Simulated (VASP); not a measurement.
**Al47N48 (a cell with a defect): single point with PBEsol**

The system is Al47N48 (a cell with a defect).

```
CELL_PARAMETERS angstrom
9.34145 0.00000 0.00000
0.00000 10.78657 0.00000
0.00000 0.00000 9.96706
ATOMIC_POSITIONS crystal
Al 0.16690 0.08373 0.24880
Al 0.16590 0.08299 0.74899
Al 0.99981 0.33384 0.24879
Al 0.99982 0.33323 0.74900
Al 0.49988 0.08305 0.24843
Al 0.49984 0.08279 0.74932
Al 0.33435 0.33384 0.24656
Al 0.33095 0.33205 0.74706
Al 0.16654 0.58336 0.24837
Al 0.16614 0.58359 0.74966
Al 0.99987 0.83368 0.24869
Al 0.99985 0.83321 0.74928
Al 0.83285 0.08373 0.24896
Al 0.83378 0.08302 0.74892
Al 0.66554 0.33380 0.24683
Al 0.66868 0.33203 0.74719
Al 0.49985 0.58205 0.24651
Al 0.49983 0.58576 0.74731
Al 0.33313 0.83278 0.24875
Al 0.33289 0.83395 0.74909
Al 0.83314 0.58336 0.24836
Al 0.83349 0.58361 0.74966
Al 0.66659 0.83283 0.24881
Al 0.66680 0.83395 0.74907
Al 0.99979 0.16734 0.49851
Al 0.99987 0.16673 0.99925
Al 0.33450 0.16423 0.50029
Al 0.33316 0.16606 0.99816
Al 0.16554 0.41913 0.50061
Al 0.16615 0.41686 0.99826
Al 0.99978 0.66744 0.49888
Al 0.99987 0.66687 0.99935
Al 0.66517 0.16442 0.50026
Al 0.66665 0.16604 0.99826
Al 0.50000 0.41664 0.99482
Al 0.33018 0.66661 0.50062
Al 0.33271 0.66706 0.99830
Al 0.16589 0.91657 0.49918
Al 0.16643 0.91675 0.99914
Al 0.83353 0.41910 0.50059
Al 0.83366 0.41685 0.99838
Al 0.66932 0.66679 0.50052
Al 0.66706 0.66707 0.99831
Al 0.49988 0.91530 0.49864
Al 0.49990 0.91644 0.99922
Al 0.83373 0.91669 0.49907
Al 0.83333 0.91676 0.99916
N 0.99986 0.16694 0.19020
N 0.99987 0.16687 0.68950
N 0.33358 0.16622 0.18860
N 0.33303 0.16537 0.69028
N 0.16637 0.41710 0.18865
N 0.16564 0.41731 0.69037
N 0.99986 0.66701 0.19001
N 0.99982 0.66686 0.68978
N 0.66621 0.16611 0.18862
N 0.66665 0.16538 0.69031
N 0.49994 0.41657 0.18711
N 0.49980 0.41675 0.70966
N 0.33269 0.66658 0.18862
N 0.33208 0.66739 0.69046
N 0.16662 0.91682 0.18993
N 0.16612 0.91661 0.68991
N 0.83352 0.41720 0.18865
N 0.83401 0.41731 0.69043
N 0.66704 0.66663 0.18866
N 0.66758 0.66740 0.69042
N 0.49987 0.91611 0.19005
N 0.49984 0.91629 0.68963
N 0.83314 0.91684 0.18996
N 0.83359 0.91662 0.68987
N 0.16620 0.08263 0.43978
N 0.16609 0.08314 0.93973
N 0.99965 0.33416 0.43982
N 0.99993 0.33311 0.93954
N 0.49982 0.08174 0.43958
N 0.49989 0.08281 0.93968
N 0.31595 0.32461 0.43390
N 0.33219 0.33271 0.93946
N 0.16546 0.58405 0.43955
N 0.16613 0.58357 0.93985
N 0.99983 0.83356 0.43970
N 0.99986 0.83332 0.94005
N 0.83367 0.08274 0.43989
N 0.83365 0.08313 0.93968
N 0.68340 0.32468 0.43403
N 0.66777 0.33262 0.93949
N 0.49977 0.60067 0.43389
N 0.49989 0.58459 0.93958
N 0.33225 0.83348 0.43982
N 0.33302 0.83375 0.93976
N 0.83403 0.58411 0.43955
N 0.83358 0.58355 0.93986
N 0.66748 0.83364 0.43986
N 0.66674 0.83375 0.93975
```

* Program: VASP 6.6.1
* Task: single point
* Functional: PBEsol
* Potentials or basis: VASP PAW PBE potentials, release 64 (Al, N)
* Cutoff: 520 eV
* k mesh: 1 × 1 × 1, shifted
* Occupations: fermi-dirac, width 0.05 eV
* Spin: collinear spin
* Dipole correction: no
* Further INCAR settings: LREAL = Auto; ALGO = Normal; EDIFF = 1e-06; NBANDS = 248; ISYM = -1

| Item | Value |
| --- | --- |
| Pressure | 0.7 GPa |
| Largest force | 0.015 eV/Å |
| Band gap on the k mesh | 0.77 eV |
| Net moment | 3.00 μB per cell |
| Site moments | Al -0.00, +0.00 (each value once); N -0.00, +0.00, +0.01, +0.39, +0.03, +0.06, +0.42, +0.41 (each value once) μB |
| Valence electrons inside the program's atomic spheres | Al 0.81, 0.82, 0.80 (each value once); N 3.84, 3.85, 3.74, 3.83, 3.73 (each value once) |

Forces in eV/Å, atoms in the order of the input:
```
Al   0.006  0.002 -0.001
Al   0.000  0.006  0.000
Al   0.002  0.003 -0.008
Al  -0.003  0.002  0.005
Al   0.002  0.007  0.002
Al   0.005  0.002  0.005
Al   0.008  0.009  0.004
Al   0.002  0.008 -0.005
Al   0.001 -0.001  0.002
Al   0.005  0.010 -0.004
Al   0.001 -0.001  0.004
Al  -0.005  0.002 -0.001
Al  -0.008  0.005 -0.004
Al  -0.004  0.000  0.003
Al  -0.009  0.005  0.002
Al   0.002  0.005 -0.007
Al   0.003 -0.003  0.009
Al   0.002 -0.004 -0.010
Al  -0.003 -0.001  0.004
Al  -0.005 -0.006 -0.002
Al  -0.003  0.001  0.005
Al  -0.007  0.004 -0.007
Al   0.004 -0.001  0.003
Al   0.010 -0.004 -0.003
Al  -0.002 -0.002  0.000
Al   0.000  0.003 -0.001
Al   0.002 -0.012  0.001
Al  -0.006  0.000 -0.001
Al   0.005  0.010 -0.004
Al   0.000 -0.008  0.001
Al  -0.002 -0.005  0.002
Al   0.000 -0.001  0.002
Al   0.002 -0.009  0.003
Al   0.007  0.001 -0.004
Al   0.001 -0.002  0.014
Al   0.002  0.001 -0.005
Al   0.001 -0.010 -0.008
Al  -0.002 -0.010 -0.002
Al   0.001 -0.001  0.004
Al  -0.009  0.010 -0.003
Al  -0.004 -0.007 -0.006
Al   0.004 -0.001  0.000
Al  -0.002 -0.007 -0.004
Al   0.000 -0.012  0.003
Al   0.000 -0.005  0.001
Al   0.004 -0.008  0.005
Al  -0.003  0.001  0.002
N    0.001  0.001  0.001
N    0.002  0.001  0.005
N    0.000  0.001  0.002
N   -0.002 -0.002  0.002
N   -0.001 -0.004  0.000
N    0.000  0.000  0.002
N    0.002 -0.002 -0.005
N    0.001  0.000  0.006
N   -0.001  0.001  0.002
N   -0.001 -0.003  0.001
N   -0.001 -0.001  0.008
N   -0.003 -0.004 -0.008
N   -0.003  0.000  0.001
N   -0.006  0.002  0.003
N    0.003 -0.002 -0.003
N    0.001  0.002  0.004
N   -0.001 -0.003  0.000
N    0.002  0.000  0.000
N    0.002  0.000 -0.003
N    0.002  0.002  0.004
N   -0.002  0.004 -0.003
N   -0.003  0.002  0.002
N   -0.001 -0.002  0.000
N    0.000  0.002  0.002
N    0.003  0.004  0.004
N    0.002  0.002 -0.003
N    0.002  0.000  0.000
N    0.000  0.000 -0.002
N    0.001  0.002  0.002
N   -0.003  0.001  0.001
N    0.008 -0.001 -0.003
N   -0.007 -0.005 -0.006
N    0.003 -0.004  0.001
N    0.006  0.002  0.000
N    0.001  0.002 -0.001
N    0.002  0.000  0.002
N    0.001  0.005  0.001
N    0.001  0.002 -0.001
N   -0.004  0.003 -0.005
N    0.002 -0.003 -0.004
N   -0.004  0.005 -0.009
N   -0.003  0.005  0.002
N    0.003  0.004 -0.001
N    0.000 -0.001 -0.001
N    0.001 -0.001  0.000
N   -0.003  0.001  0.002
N   -0.004  0.006 -0.003
N   -0.002 -0.001  0.002
```

Levels at points of the mesh, in eV from the valence-band top:
Spin up:
```
           k point  band 188  band 189  band 190  band 191  band 192  band 193  band 194  band 195  band 196  band 197
(0.25, 0.25, 0.25)     -0.31     -0.26     -0.19     -0.14     -0.05      5.00      5.23      5.33      5.39      5.46
```
Spin down:
```
           k point  band 185  band 186  band 187  band 188  band 189  band 190  band 191  band 192  band 193  band 194
(0.25, 0.25, 0.25)     -0.31     -0.26     -0.20     -0.15      0.00      0.77      0.91      1.02      5.03      5.24
```

It took 5.8 min on 4 MPI ranks on Intel(R) Xeon(R) Platinum 8259CL CPU @ 2.50GHz (Skylake/Cascade Lake), on a shared host, peak memory 0.5 GiB a rank.

Caveat: the PAW data sets were made with another functional, which shifts forces and pressure a little.
